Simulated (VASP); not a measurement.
# Si (Pm-3m) in VASP: a series of runs

Runs on Si. Level: PBE. Tasks: single point, relaxation of cell and atoms.

All numbers are computed with VASP 6.6.1; they aren't measurements. Logs are shortened: lines on timing, memory, paths and dates and some standing lists are left out, and cuts for length are marked.

## Step 1: The cell of the first run

The structure is cubic, space group Pm-3m (No. 221). The conventional cell has a = 2.534 Å, b = 2.534 Å, c = 2.534 Å, α = 90.00°, β = 90.00°, γ = 90.00°. Within 3.3 Å of Si (site symmetry m-3m) lie 6 Si at 2.53 Å.

This isn't the form of Si at room conditions, which is diamond.

## Step 2: Single point, PBE

The input, INCAR:

```
PREC     = Accurate       # precision mode
ENCUT    = 520            # plane-wave cutoff, eV
EDIFF    = 1E-6           # SCF threshold, eV
ISMEAR   = 1              # smearing method
SIGMA    = 0.05           # smearing width, eV
LREAL    = False          # projectors in reciprocal space
LASPH    = True           # aspherical terms in the spheres
NELM     = 100            # most SCF steps
ALGO     = Normal         # electronic algorithm
ISIF     = 2              # what is computed and relaxed
LWAVE    = False          # write WAVECAR
LCHARG   = True           # write CHGCAR
GGA      = PE             # functional
LELF     = True           # ELF
LVHAR    = True         
NBANDS   = 8              # bands
```

The input, KPOINTS:

```
Automatic mesh
0
Gamma
  18 18 18
```

The input, POSCAR:

```
Si
1.0
    2.5338130205      0.0000000000      0.0000000000
    0.0000000000      2.5338130205      0.0000000000
    0.0000000000      0.0000000000      2.5338130205
Si
1
Direct
    0.0000000000      0.0000000000      0.0000000000
```

Potentials or basis: VASP PAW PBE potentials, release 64 (Si).

Started as:

```console
> cat potpaw_PBE.64/Si/POTCAR > POTCAR
> mpirun -np 1 vasp_std > vasp.out
```

OUTCAR:

```text
PREC = Accurate
   ENCUT = 520
   EDIFF = 1E-6
   ISMEAR = 1
   LREAL = False
   LASPH = True
   NELM = 100
   ISIF = 2
   GGA = PE

 ion  position               nearest neighbor table
   1  0.000  0.000  0.000-

  LATTYP: Found a simple cubic cell.
 ALAT       =     2.5338130205

  Lattice vectors:

 A1 = (   2.5338130205,   0.0000000000,   0.0000000000)
 A2 = (   0.0000000000,   2.5338130205,   0.0000000000)
 A3 = (   0.0000000000,   0.0000000000,   2.5338130205)

Analysis of symmetry for initial positions (statically):
=====================================================================
 Subroutine PRICEL returns:
 Original cell was already a primitive cell.

 Routine SETGRP: Setting up the symmetry group for a
 simple cubic supercell.

 Subroutine GETGRP returns: Found 48 space group operations
 (whereof 48 operations were pure point group operations)
 out of a pool of 48 trial point group operations.

The static configuration has the point symmetry O_h .

Analysis of symmetry for dynamics (positions and initial velocities):
=====================================================================
 Subroutine PRICEL returns:
 Original cell was already a primitive cell.

 Routine SETGRP: Setting up the symmetry group for a
 simple cubic supercell.

 Subroutine GETGRP returns: Found 48 space group operations
 (whereof 48 operations were pure point group operations)
 out of a pool of 48 trial point group operations.

The dynamic configuration has the point symmetry O_h .

 Subroutine INISYM returns: Found 48 space group operations
 (whereof 48 operations are pure point group operations),
 and found     1 'primitive' translations

----------------------------------------------------------------------------------------

                                     Primitive cell

  volume of cell :      16.2676

  direct lattice vectors                    reciprocal lattice vectors
     2.533813020  0.000000000  0.000000000     0.394662113  0.000000000  0.000000000
     0.000000000  2.533813020  0.000000000     0.000000000  0.394662113  0.000000000
     0.000000000  0.000000000  2.533813020     0.000000000  0.000000000  0.394662113

  length of vectors
     2.533813020  2.533813020  2.533813020     0.394662113  0.394662113  0.394662113

  position of ions in fractional coordinates (direct lattice)
     0.000000000  0.000000000  0.000000000

  ion indices of the primitive-cell ions
   primitive index   ion index
                 1           1

----------------------------------------------------------------------------------------

 KPOINTS: Automatic mesh

Automatic generation of k-mesh.
 Grid dimensions read from file:
 generate k-points for:   18   18   18

 Generating k-lattice:

  Cartesian coordinates                     Fractional coordinates (reciprocal lattice)
     0.021925673  0.000000000  0.000000000     0.055555556  0.000000000  0.000000000
     0.000000000  0.021925673  0.000000000     0.000000000  0.055555556  0.000000000
     0.000000000  0.000000000  0.021925673     0.000000000  0.000000000  0.055555556

  Length of vectors
     0.021925673  0.021925673  0.021925673

  Shift w.r.t. Gamma in fractional coordinates (k-lattice)
     0.000000000  0.000000000  0.000000000

 Subroutine IBZKPT returns following result:
 ===========================================

 Found    220 irreducible k-points:

 Following reciprocal coordinates:
            Coordinates               Weight
  0.000000  0.000000  0.000000      1.000000
  0.055556  0.000000  0.000000      6.000000
  0.111111  0.000000  0.000000      6.000000
  0.166667  0.000000  0.000000      6.000000
  0.222222  0.000000  0.000000      6.000000
  0.277778  0.000000  0.000000      6.000000
[... 16 lines left out ...]
  0.277778  0.111111  0.000000     24.000000
  0.333333  0.111111  0.000000     24.000000
 [... further k-points ...]
   k-points           NKPTS =    220   k-points in BZ     NKDIM =    220   number of bands    NBANDS=      8
   number of dos      NEDOS =    301   number of ions     NIONS =      1
   total plane-waves  NPLWV =   8000
   dimension x,y,z NGX =    20 NGY =   20 NGZ =   20
   dimension x,y,z NGXF=    40 NGYF=   40 NGZF=   40
   ions per type =               1
   NGX,Y,Z   is equivalent  to a cutoff of  13.12, 13.12, 13.12 a.u.
   NGXF,Y,Z  is equivalent  to a cutoff of  26.24, 26.24, 26.24 a.u.
 SYSTEM =  unknown system
   PREC   = accura    normal or accurate (medium, high low for compatibility)
   ISTART =      0    job   : 0-new  1-cont  2-samecut
   ICHARG =      2    charge: 1-file 2-atom 10-const
   ISPIN  =      1    spin polarized calculation?
   LNONCOLLINEAR =      F non collinear calculations
   LSORBIT =      F    spin-orbit coupling
   LASPH  =      T    aspherical Exc in radial PAW
   ENCUT  =  520.0 eV  38.22 Ry    6.18 a.u.   4.71  4.71  4.71*2*pi/ulx,y,z
   NELM   =    100;   NELMIN=  2; NELMDL= -5     # of ELM steps
   EDIFF  = 0.1E-05   stopping-criterion for ELM
   LREAL  =      F    real-space projection
   EDIFFG = 0.1E-04   stopping-criterion for IOM
   NSW    =      0    number of steps for IOM
   IBRION =     -1    ionic relax: 0-MD 1-quasi-New 2-CG
   NFREE  =      0    steps in history (QN), initial steepest desc. (CG)
   ISIF   =      2    stress and relaxation
   ISYM   =      2    0-nonsym 1-usesym 2-fastsym
   POTIM  = 0.5000    time-step for ionic-motion
   TEBEG  =    0.0;   TEEND  =   0.0 temperature during run
   PSTRESS=    0.0 pullay stress
   NELECT =       4.0000    total number of electrons
   NUPDOWN=      -1.0000    fix difference up-down
   EMIN   =  10.00;   EMAX   =-10.00  energy-range for DOS
   EFERMI =   0.00;   METHOD = LEGACY
   ISMEAR =     1;   SIGMA  =   0.05  broadening in eV -4-tet -1-fermi 0-gaus
   EFERMI_NEDOS =   21; number of points for ismear=-14 and -15
   IALGO  =     38    algorithm
   IMIX   =      4    mixing-type and parameters
     AMIX     =   0.40;   BMIX     =  1.00
     AMIX_MAG =   1.60;   BMIX_MAG =  1.00
  volume/ion in A,a.u.               =      16.27       109.78
  Fermi-wavevector in a.u.,A,eV,Ry     =   1.025621  1.938143 14.311949  1.051899
  Thomas-Fermi vector in A             =   2.159471
   LORBIT       =      0    0 simple, 1 ext, 2 COOP (PROOUT), +10 PAW based schemes
   GGA     = PE    functional components
   LHFCALC =     F    Hartree Fock is set to
   AEXX    =    0.0000 exact exchange contribution
   IVDW    =     0    specifies the selected vdW correction
   LEPSILON=     F    determine dielectric tensor
   LRPA    =     F    only Hartree local field effects (RPA)
 non-spin polarized calculation
 Methfessel and Paxton  Order N= 1 SIGMA  =   0.05
  energy-cutoff  :      520.00
  volume of cell :       16.27
 maximum number of plane-waves:       461
 NGX is ok and might be reduce to    20

 number of electron       4.0000000 magnetization

 Free energy of the ion-electron system (eV)
  ---------------------------------------------------
  ext. energy  EPLUGINS =         0.00000000
  ---------------------------------------------------
  free energy    TOTEN  =        -5.07461889 eV

  energy without entropy =       -5.07429769  energy(sigma->0) =       -5.07451182

 E-fermi :   8.2692     XC(G=0): -10.5983

 val. band max:        8.2685047168   @ k =   0.3889   0.3333   0.0556
 cond. band min:       8.2814395382   @ k =   0.2222   0.0000   0.0000
 fundamental gap:      0.0129348214
 Fermi energy:         8.2692343918

 k-point     1 :       0.0000    0.0000    0.0000
  band No.  band energies     occupation
      1      -4.9428      2.00000
      2      15.6541      0.00000
      3      15.6541      0.00000
      4      15.8679      0.00000
      5      15.8679      0.00000
      6      15.8679      0.00000
      7      23.8367      0.00000
      8      32.8710      0.00000

 k-point     2 :       0.0556    0.0000    0.0000
  band No.  band energies     occupation
      1      -4.8745      2.00000
      2      13.8575      0.00000
      3      15.7094      0.00000
      4      15.9245      0.00000
      5      15.9245      0.00000
      6      17.5605      0.00000
      7      24.0889      0.00000
      8      32.3473      0.00000

 k-point     3 :       0.1111    0.0000    0.0000
  band No.  band energies     occupation
      1      -4.6699      2.00000
      2      11.9465      0.00000
      3      15.8734      0.00000
      4      16.0936      0.00000
      5      16.0936      0.00000
      6      19.1248      0.00000
      7      24.8691      0.00000
      8      31.1101      0.00000

 k-point     4 :       0.1667    0.0000    0.0000
  band No.  band energies     occupation
      1      -4.3302      2.00000
      2      10.0768      0.00000
      3      16.1398      0.00000
      4      16.3735      0.00000
      5      16.3735      0.00000
      6      20.3814      0.00000
      7      26.1600      0.00000
      8      29.6095      0.00000

 k-point     5 :       0.2222    0.0000    0.0000
  band No.  band energies     occupation
      1      -3.8577      2.00000
      2       8.2814      0.60018
      3      16.4967      0.00000
      4      16.7602      0.00000
      5      16.7602      0.00000
      6      21.3955      0.00000
      7      27.7485      0.00000
      8      28.0691      0.00000
[... 177 lines left out ...]
 k-point    22 :       0.2222    0.1111    0.0000
  band No.  band energies     occupation
      1      -3.5858      2.00000
      2       8.4865     -0.00000
      3      13.1040      0.00000
      4      16.9833      0.00000
      5      18.8105      0.00000
      6      23.1287      0.00000
      7      25.5134      0.00000
      8      28.2561      0.00000

 k-point    23 :       0.2778    0.1111    0.0000
  band No.  band energies     occupation
      1      -2.9851      2.00000
      2       6.8132      2.00000
      3      13.5797      0.00000
      4      17.4675      0.00000
      5      19.2699      0.00000
      6      23.4299      0.00000
      7      24.7221      0.00000
      8      26.7851      0.00000

 k-point    24 :       0.3333    0.1111    0.0000
  band No.  band energies     occupation
      1      -2.2639      2.00000
      2       5.2415      2.00000
      3      14.1420      0.00000
      4      18.0335      0.00000
      5      19.7176      0.00000
      6      22.4976      0.00000
      7      25.1551      0.00000
      8      25.4281      0.00000

 [... further k-points ...]

------------------------ aborting loop because EDIFF is reached ----------------------------------------

  FORCE on cell =-STRESS in cart. coord.  units (eV):
  Direction    XX          YY          ZZ          XY          YZ          ZX
  --------------------------------------------------------------------------------------
  -------------------------------------------------------------------------------------
  Total       -0.0003397     -0.0003397     -0.0003397      0.0000000      0.0000000      0.0000000
  in kB       -0.0334549     -0.0334549     -0.0334549      0.0000000      0.0000000      0.0000000
  external PRESSURE =      -0.0334549 kB  Pullay stress =       0.0000000 kB

 VOLUME and BASIS-vectors are now :
 -----------------------------------------------------------------------------
  energy-cutoff  :      520.00
  volume of cell :       16.27
      direct lattice vectors                 reciprocal lattice vectors
     2.533813020  0.000000000  0.000000000     0.394662113  0.000000000  0.000000000
     0.000000000  2.533813020  0.000000000     0.000000000  0.394662113  0.000000000
     0.000000000  0.000000000  2.533813020     0.000000000  0.000000000  0.394662113

 POSITION                                       TOTAL-FORCE (eV/Angst)
 -----------------------------------------------------------------------------------
      0.00000      0.00000      0.00000         0.000000      0.000000      0.000000
 -----------------------------------------------------------------------------------
    total drift:                               -0.000000     -0.000000     -0.000000

  FREE ENERGIE OF THE ION-ELECTRON SYSTEM (eV)
  ---------------------------------------------------
  free  energy   TOTEN  =        -5.0746188890 eV

  energy  without entropy=       -5.0742976923  energy(sigma->0) =       -5.07451182
```

It took 14 s on 1 thread of AMD EPYC 7R13 (Zen 3), shared host; peak memory 0.1 GiB.

What came out:

| Property | Result |
| --- | --- |
| Free energy | -5.0746 eV |
| Pressure | 0.0 GPa |
| Band gap on the k mesh | zero (bands 2 and 3 overlap by 10.30 eV) |

Levels at points of the mesh, in eV from the Fermi level:
| k point | band 1 | band 2 | band 3 | band 4 | band 5 | band 6 | band 7 |
| --- | --- | --- | --- | --- | --- | --- | --- |
| (0.00, 0.00, 0.00) | -13.21 | 7.38 | 7.38 | 7.60 | 7.60 | 7.60 | 15.57 |
| (0.50, 0.00, 0.00) | -8.64 | -6.55 | 10.00 | 10.95 | 10.95 | 14.50 | 14.50 |
| (0.50, 0.50, 0.00) | -3.55 | -2.92 | -2.92 | 1.46 | 14.20 | 17.11 | 17.11 |
| (0.50, 0.50, 0.50) | 0.49 | 0.49 | 0.49 | 3.43 | 5.08 | 5.08 | 5.08 |

## Step 3: Relaxation of cell and atoms, PBE, target pressure 10 GPa, at which the enthalpy is minimised

This run uses another cell than the first one, of 16.97 Å³/atom.

The input, INCAR:

```
SYSTEM = Si
PREC = Accurate
ENCUT = 600
EDIFF = 1E-6
ISMEAR = 1
SIGMA = 0.05
LREAL = .False.
LASPH = .True.
NELM = 100
ALGO = Normal
ISIF = 3
LWAVE = .False.
LCHARG = .False.
GGA = PE
IBRION = 2
NSW = 80
EDIFFG = -0.02
PSTRESS = 100.0
```

The input, KPOINTS:

```
Automatic mesh
0
Gamma
  18 18 18
  0 0 0
```

The input, POSCAR:

```
Si
1.0
    2.5700000000      0.0000000000      0.0000000000
    0.0000000000      2.5700000000      0.0000000000
    0.0000000000      0.0000000000      2.5700000000
Si
1
Direct
    0.0000000000      0.0000000000      0.0000000000
```

Potentials or basis: VASP PAW PBE potentials, release 64 (Si).

Started as:

```console
> cat potpaw_PBE.64/Si/POTCAR > POTCAR
> mpirun -np 1 vasp_std > vasp.out
```

Wall time 40 s (1 thread of AMD EPYC 7R13 (Zen 3), shared host); peak memory 0.12 GiB.

It converged, with:

```
Free energy                                                : -5.0359 eV
Relaxed volume                                             : 14.94 Å³/atom
Relaxed cell                                               : a = 2.463 Å, b = 2.463 Å, c = 2.463 Å, α = 90.00°, β = 90.00°, γ = 90.00°
Space group after relaxing (to 0.1 Å)                      : Pm-3m (No. 221)
Energy change on relaxing (the run minimises the enthalpy) : +30.0 meV/atom
Ionic steps                                                : 4
Pressure after relaxing                                    : 10.1 GPa
Band gap on the k mesh                                     : zero (bands 2 and 3 overlap by 10.58 eV)
```

The path:
```tsv
step	energy change (eV)	largest force (eV/Å)	pressure (GPa)	volume (Å³)
1	0.0000	0.0000	-3.90	16.97
2	0.1761	0.0000	26.22	13.61
3	0.0276	0.0000	9.76	14.98
4	0.0300	0.0000	10.12	14.94
```

Final structure:
```
CELL_PARAMETERS angstrom
2.46296 0.00000 0.00000
0.00000 2.46296 0.00000
0.00000 0.00000 2.46296
ATOMIC_POSITIONS crystal
Si 0.00000 0.00000 0.00000
```

Levels at points of the mesh, in eV from the Fermi level:
| k point | band 1 | band 2 | band 3 | band 4 | band 5 | band 6 |
| --- | --- | --- | --- | --- | --- | --- |
| (0.00, 0.00, 0.00) | -13.98 | 7.39 | 7.39 | 8.16 | 8.16 | 8.16 |
| (0.50, 0.00, 0.00) | -8.98 | -7.15 | 10.18 | 11.91 | 11.91 | 14.94 |
| (0.50, 0.50, 0.00) | -3.36 | -3.19 | -3.19 | 1.04 | 15.60 | 17.74 |
| (0.50, 0.50, 0.50) | 0.55 | 0.55 | 0.55 | 4.62 | 4.91 | 4.91 |

Caveat: the cell is relaxed towards a set pressure, so the run minimises the enthalpy, not the energy.

(Continued in part 2 of 2.)

The gap in the log of VASP goes by the Fermi energy; the results here count the filled bands.